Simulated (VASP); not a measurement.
Runs of VASP 6.6.1 on Ti. The structure is that of space group Fm-3m (No. 225), or close to it. The cells are those of the table. This isn't the form of Ti at room conditions, which is hcp.

| cell | further INCAR settings | gap on the mesh (eV) | pressure (GPa) |
| --- | --- | --- | --- |
| a = 2.868, b = 2.868, c = 4.218 Å, 2 atoms | ALGO = Fast; EDIFF = 1e-07; NBANDS = 19 | none | -4.4 |
| a = 2.868, b = 2.868, c = 3.894 Å, 2 atoms | ALGO = Fast; EDIFF = 1e-06; NBANDS = 19 | none | (a) |
| a = 2.868, b = 2.868, c = 3.975 Å, 2 atoms | ALGO = Fast; EDIFF = 1e-06; NBANDS = 19 | none | (b) |
| a = 2.868, b = 2.868, c = 4.056 Å, 2 atoms | ALGO = Fast; EDIFF = 1e-06; NBANDS = 19 | none | -0.6 |
| a = 2.868, b = 2.868, c = 4.137 Å, 2 atoms | ALGO = Fast; EDIFF = 1e-07; NBANDS = 19 | none | -2.5 |

Alike in all rows: task single point; level PBEsol; potentials or basis VASP PAW PBE potentials, release 64 (Ti_sv); no spin polarisation; k mesh 18 × 18 × 14; cutoff (eV) 520; smearing gaussian 0.1 eV.

Task: Fill in the values left out.

Result: (a) 4.3; (b) 1.7.

Caveats: the PAW data sets were made with another functional, which shifts forces and pressure a little; the cell stands under tension (at least some runs); the cell stands under pressure (at least some runs).

A gap of «none» marks levels without a gap at the run's occupations.

Time and hardware: 5 timed runs behind this (PBEsol single point; inputs of 2 atoms) took 5 to 7.2 min of wall time each (median 5.4 min), on one MPI rank of Intel Xeon Platinum 8488C (Sapphire Rapids). Launch command: `mpirun -np 1 vasp_std > vasp.out`. The hosts were shared, so the times are rough.
